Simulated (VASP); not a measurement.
Wanted: the native input for a VASP 6.6.1 run.

- Task: single point
- Functional: PBE
- Potentials or basis: VASP PAW PBE potentials, release 64 (Y_sv, Nb_sv, Sn_d)
- Cutoff: 520 eV
- k mesh: 3 × 2 × 2
- Occupations: methfessel-paxton, width 0.15 eV
- Spin: no spin polarisation
- Dipole correction: no
- Further INCAR settings: ALGO = Normal; EDIFF = 1e-07; NBANDS = 98

The structure of YNb6Sn6 lies in POSCAR:

```
YNb6Sn6
1.0
    6.1683630000     -0.9664650000     -0.9025150000
    0.3018820000      6.6444330000     -0.2982020000
    0.3446640000      1.2319830000      6.9252450000
Y Nb Sn
1 6 6
Direct
    0.6367921776      0.4072825438      0.2242602191
    0.6615275149      0.0407636791      0.6098441739
    0.7997353839      0.7362686871      0.4450583301
    0.1663657753     -0.0106308366      0.5904323199
    0.8646390392      0.1213430286      0.0048837891
    0.3278389098      0.6139906776      0.4827306156
    0.3065909296      0.1882876900      0.9147784199
    0.2601685106      0.6062749100      0.8785330157
    0.9344442710      0.3649624758      0.6413229440
    0.7826138990      0.6600000841      0.8673671658
    0.1017960425      0.8106415584      0.1725679581
    0.5221876230      0.8601555573      0.1553301392
    0.1448381277      0.3119194536      0.2447339535
```

One way to write it, as run:

INCAR

```
  PREC = Accurate
  ENCUT = 520
  EDIFF = 1E-7
  ISMEAR = 1
  SIGMA = 0.15
  LREAL = F
  LASPH = T
  NELM = 60
  ALGO = Normal
  ISIF = 2
  LWAVE = F
  LCHARG = F
  GGA = PE
  NBANDS = 98
```

KPOINTS

```
regular mesh
0
Gamma
  3 2 2
```

Potentials or basis: VASP PAW PBE potentials, release 64 (Y_sv, Nb_sv, Sn_d).

Command:

```bash
$ cat potpaw_PBE.64/Y_sv/POTCAR potpaw_PBE.64/Nb_sv/POTCAR potpaw_PBE.64/Sn_d/POTCAR > POTCAR
$ mpirun -np 1 vasp_std > vasp.out
```

Results of the run:

```yaml
Pressure: 4.7 GPa
Largest_force: 2.990 eV/Å
Band_gap_on_the_k_mesh: zero (an odd number of electrons rules out a gap without spin polarisation)
```

Caveat: the k points lie up to 0.48 Å⁻¹ apart, too coarse for converged energies and pressures of a metal; spin-orbit coupling is left out, which moves the levels of the heavy elements.

Run time: 3.7 min on 1 thread of AMD EPYC 9R45 96-Core Processor (Zen 5), with other jobs on the host, peak memory 0.41 GiB.
